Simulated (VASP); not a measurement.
Here is a VASP 6.6.1 calculation.

The input INCAR:

```
  PREC = Accurate
  ENCUT = 500
  EDIFF = 1E-6
  ISMEAR = 0
  SIGMA = 0.01
  LREAL = F
  LASPH = T
  NELM = 120
  ALGO = Normal
  ISIF = 2
  LWAVE = F
  LCHARG = F
  NBANDS = 17
  GGA_COMPAT = F
```

Contents of KPOINTS:

```
Automatic mesh
0
Gamma
  6 6 6
```

POSCAR

```
SnSe
1.0
    0.0000000000      2.9406840509      2.9406840509
    2.9406840509      0.0000000000      2.9406840509
    2.9406840509      2.9406840509      0.0000000000
Sn Se
1 1
Direct
    0.0000000000      0.0000000000      0.0000000000
    0.5000000000      0.5000000000      0.5000000000
```

Potentials or basis: VASP PAW LDA potentials, release 64 (Sn_d, Se).

The run is started by

```console
$ cat potpaw_LDA.64/Sn_d/POTCAR potpaw_LDA.64/Se/POTCAR > POTCAR
$ mpirun -np 1 vasp_std > vasp.out
```

**Question.** Estimate the band gap on the k mesh.

**Answer.** 0.94 eV.

**Question.** What does it give for the pressure?

**Answer.** 0.1 GPa.

Caveat: spin-orbit coupling is left out, which moves the levels of the heavy elements. A k mesh can miss the band edges.

The LDA single point behind this (2 atoms in its input) needed 7.9 s (wall time) on one MPI rank of Intel Xeon 8481C. The host was shared with other jobs, which can slow a run.
